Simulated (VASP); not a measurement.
# SiSeS: relaxation of cell and atoms with LDA

SiSeS, a slab with vacuum:

```
Si S Se
1.0
     3.40593    0.00000    0.00000
    -1.70296    2.94962    0.00000
     0.00000    0.00000   29.17166
Si S Se
1 1 1
Cartesian
  0.0000 0.0000 9.0509
  0.0000 1.9664 10.3541
  1.7030 0.9832 7.5951
```

```json
{
  "Program": "VASP 6.6.1",
  "Task": "relaxation of cell and atoms",
  "Functional": "LDA",
  "Potentials or basis": "VASP PAW LDA potentials, release 64 (Si, S, Se)",
  "Cutoff": "500 eV",
  "k mesh": "12 × 12 × 1",
  "Occupations": "fermi-dirac, width 0.02 eV",
  "Spin": "no spin polarisation",
  "Dipole correction": "yes",
  "Further INCAR settings": "ALGO = Normal; EDIFF = 1e-07; NELMDL = -8; IBRION = 2; EDIFFG = -0.005; NSW = 80; ISIF = 3"
}
```

The relaxed cell is a = 3.344 Å, b = 3.344 Å, c = 29.172 Å, α = 90.00°, β = 90.00°, γ = 120.00°, the space group after relaxing (to 0.1 Å) is P3m1 (No. 156) and the energy gained by relaxing is 12.0 meV/atom. The ionic steps are 6. The band gap on the k mesh is 0.53 eV (least direct gap 1.36 eV).

Forces on the atoms (eV/Å):
```
Si   0.000  0.000  0.000
S    0.000  0.000  0.003
Se   0.000  0.000 -0.003
```

Step by step:
```csv
step,energy change (eV),largest force (eV/Å),pressure (GPa),volume (Å³)
1,0.0000,0.3510,-0.80,293.06
2,-0.0248,0.2481,0.50,277.04
3,-0.0358,0.0388,0.00,282.57
4,-0.0358,0.0399,0.02,282.36
5,-0.0359,0.0216,-0.01,282.62
6,-0.0359,0.0029,0.00,282.53
```

Final structure:
```
Si S Se
1.0
     3.34415    0.00000    0.00000
    -1.67207    2.89612    0.00000
     0.00000    0.00000   29.17166
Si S Se
1 1 1
Cartesian
  -1.6721 2.8961 9.0515
  0.0000 1.9307 10.3431
  1.6721 0.9654 7.6054
```

Levels at points of the mesh, in eV from the valence-band top:
```csv
k point,band 6,band 7,band 8,band 9,band 10,band 11
"(0.00, 0.00, 0.00)",-1.28,-0.04,-0.04,2.79,3.94,4.54
"(0.50, 0.00, 0.00)",-3.11,-1.50,-0.83,0.53,4.20,4.77
```

It took 9.4 min on 1 thread of Intel(R) Xeon(R) 6975P-C (Granite Rapids) (shared host), peak memory 0.37 GiB.

Caveat: the relaxation moved the vacuum too, so the length across it says nothing of the material; semilocal functionals underestimate gaps, and a narrow one can read as zero.
